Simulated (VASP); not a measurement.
# Be (R-3) in VASP: single point with PBE

Aim: the single point of Be with PBE.

Program: VASP 6.6.1. These are calculated values, not measurements. Logs are shortened: lines on timing, memory, paths and dates and some standing lists are left out, and cuts for length are marked.

**1. The cell of the first run**

It takes space group R-3 (No. 148, trigonal). Conventional cell: a = 5.082 Å, b = 5.082 Å, c = 9.630 Å, α = 90.00°, β = 90.00°, γ = 120.00°. Within 2.5 Å of Be (site symmetry 1) lie 4 Be at 1.90 to 1.94 Å. Within 2.6 Å of Be (site symmetry -3) lie 6 Be at 1.94 Å.

The cell was generated, and may not be a known phase.

**2. Single point, PBE**

INCAR

```
SYSTEM = Be
PREC = Accurate ; ENCUT = 600
EDIFF = 1E-6 ; ISMEAR = 0
SIGMA = 0.1 ; LREAL = .FALSE.
LASPH = .TRUE. ; NELM = 120
ALGO = Normal ; ISIF = 2
LWAVE = .FALSE. ; LCHARG = .TRUE.
GGA = PE ; LELF = .TRUE.
LVHAR = .TRUE. ; NBANDS = 16
GGA_COMPAT = .FALSE.
```

KPOINTS

```
regular mesh
0
G
  6 6 6
  0 0 0
```

POSCAR

```
Be
1.0
    2.5412449600      1.4671884600      3.2100123800
   -2.5412449600      1.4671884600      3.2100123800
    0.0000000000     -2.9343769300      3.2100123800
Be
7
Direct
    0.4157399000      0.1401304800      0.8131323700
    0.8131323700      0.4157399000      0.1401304800
    0.1401304800      0.8131323700      0.4157399000
    0.5842601000      0.8598695200      0.1868676300
    0.1868676300      0.5842601000      0.8598695200
    0.8598695200      0.1868676300      0.5842601000
    0.0000000000      0.0000000000      0.0000000000
```

Potentials or basis: VASP PAW PBE potentials, release 64 (Be).

On the command line:

```
cat potpaw_PBE.64/Be/POTCAR > POTCAR
mpirun -np 1 vasp_std > vasp.out
```

OUTCAR:

```text
SYSTEM = Be
   PREC = Accurate
   ENCUT = 600
   EDIFF = 1E-6
   ISMEAR = 0
   LREAL = .FALSE.
   LASPH = .TRUE.
   NELM = 120
   ISIF = 2
   GGA = PE

 ion  position               nearest neighbor table
   1  0.416  0.140  0.813-   4 1.90   5 1.91   6 1.91   7 1.94
   2  0.813  0.416  0.140-   5 1.90   4 1.91   6 1.91   7 1.94
   3  0.140  0.813  0.416-   6 1.90   4 1.91   5 1.91   7 1.94
   4  0.584  0.860  0.187-   1 1.90   2 1.91   3 1.91   7 1.94
   5  0.187  0.584  0.860-   2 1.90   1 1.91   3 1.91   7 1.94
   6  0.860  0.187  0.584-   3 1.90   1 1.91   2 1.91   7 1.94
   7  0.000  0.000  0.000-   2 1.94   5 1.94   4 1.94   1 1.94   3 1.94   6 1.94

  LATTYP: Found a trigonal (rhomboedric) cell.
 ALAT       =     4.3491088057
 COS(alpha) =     0.3171544077

  Lattice vectors:

 A1 = (   2.5412449600,   1.4671884600,   3.2100123800)
 A2 = (  -2.5412449600,   1.4671884600,   3.2100123800)
 A3 = (   0.0000000000,  -2.9343769300,   3.2100123800)

Analysis of symmetry for initial positions (statically):
=====================================================================
 Subroutine PRICEL returns:
 Original cell was already a primitive cell.

 Routine SETGRP: Setting up the symmetry group for a
 trigonal (rhombohedral) supercell.

 Subroutine GETGRP returns: Found  6 space group operations
 (whereof  6 operations were pure point group operations)
 out of a pool of 12 trial point group operations.

The static configuration has the point symmetry S_6 .

Analysis of symmetry for dynamics (positions and initial velocities):
=====================================================================
 Subroutine PRICEL returns:
 Original cell was already a primitive cell.

 Routine SETGRP: Setting up the symmetry group for a
 trigonal (rhombohedral) supercell.

 Subroutine GETGRP returns: Found  6 space group operations
 (whereof  6 operations were pure point group operations)
 out of a pool of 12 trial point group operations.

The dynamic configuration has the point symmetry S_6 .

 Subroutine INISYM returns: Found  6 space group operations
 (whereof  6 operations are pure point group operations),
 and found     1 'primitive' translations

----------------------------------------------------------------------------------------

                                     Primitive cell

  volume of cell :      71.8109

  direct lattice vectors                    reciprocal lattice vectors
     2.541244960  1.467188460  3.210012380     0.196753956  0.113595950  0.103841760
    -2.541244960  1.467188460  3.210012380    -0.196753956  0.113595950  0.103841760
     0.000000000 -2.934376930  3.210012380     0.000000000 -0.227191899  0.103841759

  length of vectors
     4.349108806  4.349108806  4.349108811     0.249798459  0.249798459  0.249798459

  position of ions in fractional coordinates (direct lattice)
     0.415739900  0.140130480  0.813132370
     0.813132370  0.415739900  0.140130480
     0.140130480  0.813132370  0.415739900
     0.584260100  0.859869520  0.186867630
     0.186867630  0.584260100  0.859869520
     0.859869520  0.186867630  0.584260100
     0.000000000  0.000000000  0.000000000

  ion indices of the primitive-cell ions
   primitive index   ion index
                 1           1
                 2           2
                 3           3
                 4           4
                 5           5
                 6           6
                 7           7

----------------------------------------------------------------------------------------

 KPOINTS: regular mesh

Automatic generation of k-mesh.
 Grid dimensions read from file:
 generate k-points for:    6    6    6

 Generating k-lattice:

  Cartesian coordinates                     Fractional coordinates (reciprocal lattice)
     0.032792326  0.018932658  0.017306960     0.166666667  0.000000000  0.000000000
    -0.032792326  0.018932658  0.017306960     0.000000000  0.166666667  0.000000000
     0.000000000 -0.037865317  0.017306960     0.000000000  0.000000000  0.166666667

  Length of vectors
     0.041633077  0.041633077  0.041633076

  Shift w.r.t. Gamma in fractional coordinates (k-lattice)
     0.000000000  0.000000000  0.000000000

 Subroutine IBZKPT returns following result:
 ===========================================

 Found     40 irreducible k-points:

 Following reciprocal coordinates:
            Coordinates               Weight
  0.000000  0.000000  0.000000      1.000000
  0.166667 -0.000000  0.000000      6.000000
  0.333333 -0.000000 -0.000000      6.000000
  0.500000  0.000000  0.000000      3.000000
  0.166667  0.166667  0.000000      6.000000
  0.333333  0.166667  0.000000      6.000000
[... 16 lines left out ...]
  0.333333  0.333333  0.166667      6.000000
  0.500000  0.333333  0.166667      6.000000
 [... further k-points ...]
   k-points           NKPTS =     40   k-points in BZ     NKDIM =     40   number of bands    NBANDS=     16
   number of dos      NEDOS =    301   number of ions     NIONS =      7
   total plane-waves  NPLWV =  46656
   dimension x,y,z NGX =    36 NGY =   36 NGZ =   36
   dimension x,y,z NGXF=    72 NGYF=   72 NGZF=   72
   ions per type =               7
   NGX,Y,Z   is equivalent  to a cutoff of  13.76, 13.76, 13.76 a.u.
   NGXF,Y,Z  is equivalent  to a cutoff of  27.52, 27.52, 27.52 a.u.
 SYSTEM =  Be
   PREC   = accura    normal or accurate (medium, high low for compatibility)
   ISTART =      0    job   : 0-new  1-cont  2-samecut
   ICHARG =      2    charge: 1-file 2-atom 10-const
   ISPIN  =      1    spin polarized calculation?
   LNONCOLLINEAR =      F non collinear calculations
   LSORBIT =      F    spin-orbit coupling
   LASPH  =      T    aspherical Exc in radial PAW
   ENCUT  =  600.0 eV  44.10 Ry    6.64 a.u.   8.69  8.69  8.69*2*pi/ulx,y,z
   NELM   =    120;   NELMIN=  2; NELMDL= -5     # of ELM steps
   EDIFF  = 0.1E-05   stopping-criterion for ELM
   LREAL  =      F    real-space projection
   EDIFFG = 0.1E-04   stopping-criterion for IOM
   NSW    =      0    number of steps for IOM
   IBRION =     -1    ionic relax: 0-MD 1-quasi-New 2-CG
   NFREE  =      0    steps in history (QN), initial steepest desc. (CG)
   ISIF   =      2    stress and relaxation
   ISYM   =      2    0-nonsym 1-usesym 2-fastsym
   POTIM  = 0.5000    time-step for ionic-motion
   TEBEG  =    0.0;   TEEND  =   0.0 temperature during run
   PSTRESS=    0.0 pullay stress
   NELECT =      14.0000    total number of electrons
   NUPDOWN=      -1.0000    fix difference up-down
   EMIN   =  10.00;   EMAX   =-10.00  energy-range for DOS
   EFERMI =   0.00;   METHOD = LEGACY
   ISMEAR =     0;   SIGMA  =   0.10  broadening in eV -4-tet -1-fermi 0-gaus
   EFERMI_NEDOS =   21; number of points for ismear=-14 and -15
   IALGO  =     38    algorithm
   IMIX   =      4    mixing-type and parameters
     AMIX     =   0.40;   BMIX     =  1.00
     AMIX_MAG =   1.60;   BMIX_MAG =  1.00
  volume/ion in A,a.u.               =      10.26        69.23
  Fermi-wavevector in a.u.,A,eV,Ry     =   0.949265  1.793850 12.260260  0.901104
  Thomas-Fermi vector in A             =   2.077531
   LORBIT       =      0    0 simple, 1 ext, 2 COOP (PROOUT), +10 PAW based schemes
   GGA     = PE    functional components
   LHFCALC =     F    Hartree Fock is set to
   AEXX    =    0.0000 exact exchange contribution
   IVDW    =     0    specifies the selected vdW correction
   LEPSILON=     F    determine dielectric tensor
   LRPA    =     F    only Hartree local field effects (RPA)
 non-spin polarized calculation
 Gauss-broadening in eV      SIGMA  =   0.10
  energy-cutoff  :      600.00
  volume of cell :       71.81
 maximum number of plane-waves:      2416
   NGX = 17   NGY = 17   NGZ = 17

 number of electron      14.0000000 magnetization

 Free energy of the ion-electron system (eV)
  ---------------------------------------------------
  ext. energy  EPLUGINS =         0.00000000
  ---------------------------------------------------
  free energy    TOTEN  =       -17.91344575 eV

  energy without entropy =      -17.90493724  energy(sigma->0) =      -17.90919149

 E-fermi :   4.5307     XC(G=0):  -9.5375

 val. band max:        4.5005988541   @ k =   0.1667   0.1667   0.0000
 cond. band min:       4.5697047820   @ k =   0.5000   0.0000  -0.3333
 fundamental gap:      0.0691059279
 Fermi energy:         4.5306648966

 k-point     1 :       0.0000    0.0000    0.0000
  band No.  band energies     occupation
      1      -5.1094      2.00000
      2       0.7054      2.00000
      3       1.2315      2.00000
      4       1.2315      2.00000
      5       1.6354      2.00000
      6       1.9735      2.00000
[... 8 lines left out ...]
     15       9.3863      0.00000
     16      10.3716      0.00000

 k-point     2 :       0.1667   -0.0000    0.0000
  band No.  band energies     occupation
      1      -4.9242      2.00000
      2      -0.4292      2.00000
      3       0.6002      2.00000
      4       1.2114      2.00000
      5       2.0516      2.00000
      6       2.3791      2.00000
[... 8 lines left out ...]
     15       9.6257      0.00000
     16       9.7388      0.00000

 k-point     3 :       0.3333   -0.0000   -0.0000
  band No.  band energies     occupation
      1      -4.3850      2.00000
      2      -1.9791      2.00000
      3       0.2528      2.00000
      4       1.3796      2.00000
      5       2.1146      2.00000
      6       3.1675      2.00000
[... 8 lines left out ...]
     15      10.4316      0.00000
     16      11.3764      0.00000

 k-point     4 :       0.5000    0.0000    0.0000
  band No.  band energies     occupation
      1      -3.7841      2.00000
      2      -2.9316      2.00000
      3       0.1303      2.00000
      4       1.6452      2.00000
      5       1.8682      2.00000
      6       3.3848      2.00000
[... 8 lines left out ...]
     15      11.3604      0.00000
     16      12.8320      0.00000

 k-point     5 :       0.1667    0.1667    0.0000
  band No.  band energies     occupation
      1      -4.8262      2.00000
      2      -0.1365      2.00000
      3       0.3623      2.00000
      4       0.5963      2.00000
      5       1.8968      2.00000
      6       2.6230      2.00000
[... 8 lines left out ...]
     15       9.6698      0.00000
     16       9.9006      0.00000

 k-point     6 :       0.3333    0.1667    0.0000
  band No.  band energies     occupation
      1      -4.3707      2.00000
      2      -1.4707      2.00000
      3       0.0906      2.00000
      4       0.7696      2.00000
      5       1.6062      2.00000
      6       2.8710      2.00000
[... 8 lines left out ...]
     15      10.2782      0.00000
     16      11.1481      0.00000
[... 267 lines left out ...]
 k-point    21 :      -0.3333    0.1667    0.1667
  band No.  band energies     occupation
      1      -3.8085      2.00000
      2      -2.3534      2.00000
      3      -0.3476      2.00000
      4       0.4327      2.00000
      5       1.5298      2.00000
      6       3.5692      2.00000
[... 8 lines left out ...]
     15      10.6727      0.00000
     16      12.2691      0.00000

 k-point    22 :      -0.1667    0.1667    0.1667
  band No.  band energies     occupation
      1      -4.4718      2.00000
      2      -1.0375      2.00000
      3      -0.3560      2.00000
      4       0.2776      2.00000
      5       1.6406      2.00000
      6       3.7446      2.00000
[... 8 lines left out ...]
     15       9.1915      0.00000
     16      10.5052      0.00000

 k-point    23 :       0.3333    0.3333    0.1667
  band No.  band energies     occupation
      1      -4.1481      2.00000
      2      -0.8421      2.00000
      3      -0.0462      2.00000
      4       0.6609      2.00000
      5       0.9535      2.00000
      6       2.0904      2.00000
[... 8 lines left out ...]
     15      10.2789      0.00000
     16      11.8440      0.00000

 k-point    24 :       0.5000    0.3333    0.1667
  band No.  band energies     occupation
      1      -3.5426      2.00000
      2      -1.8613      2.00000
      3      -0.6216      2.00000
      4       0.4708      2.00000
      5       0.9319      2.00000
      6       1.8979      2.00000
[... 8 lines left out ...]
     15      11.0766      0.00000
     16      12.6371      0.00000

 [... further k-points ...]

------------------------ aborting loop because EDIFF is reached ----------------------------------------

  FORCE on cell =-STRESS in cart. coord.  units (eV):
  Direction    XX          YY          ZZ          XY          YZ          ZX
  --------------------------------------------------------------------------------------
  -------------------------------------------------------------------------------------
  Total        8.0263031      8.0263031      0.8595202     -0.0000002     -0.0000000     -0.0000000
  in kB      179.0753243    179.0753247     19.1768061     -0.0000048     -0.0000000     -0.0000000
  external PRESSURE =     125.7758184 kB  Pullay stress =       0.0000000 kB

 VOLUME and BASIS-vectors are now :
 -----------------------------------------------------------------------------
  energy-cutoff  :      600.00
  volume of cell :       71.81
      direct lattice vectors                 reciprocal lattice vectors
     2.541244960  1.467188460  3.210012380     0.196753956  0.113595950  0.103841760
    -2.541244960  1.467188460  3.210012380    -0.196753956  0.113595950  0.103841760
     0.000000000 -2.934376930  3.210012380     0.000000000 -0.227191899  0.103841759

 POSITION                                       TOTAL-FORCE (eV/Angst)
 -----------------------------------------------------------------------------------
      0.70039     -1.57047      4.39452        -0.433752      0.364685     -2.048163
      1.00987      1.39179      4.39452        -0.098950     -0.557983     -2.048163
     -1.71026      0.17868      4.39452         0.532702      0.193298     -2.048163
     -0.70039      1.57047      5.23552         0.433752     -0.364685      2.048163
     -1.00987     -1.39179      5.23552         0.098950      0.557983      2.048163
      1.71026     -0.17868      5.23552        -0.532702     -0.193298      2.048163
      0.00000      0.00000      0.00000         0.000000      0.000000      0.000000
 -----------------------------------------------------------------------------------
    total drift:                               -0.000000      0.000000     -0.000000

  FREE ENERGIE OF THE ION-ELECTRON SYSTEM (eV)
  ---------------------------------------------------
  free  energy   TOTEN  =       -17.9134457459 eV

  energy  without entropy=      -17.9049372407  energy(sigma->0) =      -17.90919149
```

It took 71 s on 1 thread of Intel Xeon 8481C, shared host; peak memory 0.21 GiB.

What came out:

| Item | Value |
| --- | --- |
| Free energy | -17.9134 eV |
| Pressure | 12.6 GPa |
| Largest force | 2.125 eV/Å |
| Band gap on the k mesh | zero (bands 7 and 8 overlap by 3.67 eV) |

Forces on the atoms (eV/Å):
```
Be  -0.434  0.365 -2.048
Be  -0.099 -0.558 -2.048
Be   0.533  0.193 -2.048
Be   0.434 -0.365  2.048
Be   0.099  0.558  2.048
Be  -0.533 -0.193  2.048
Be   0.000  0.000  0.000
```

Caveat: the stress differs along the axes, from 2 to 18 GPa; forces of over 1 eV/Å act on the atoms, so gaps and moduli don't describe the material at rest.

The gap in the log of VASP goes by the Fermi energy; the results here count the filled bands.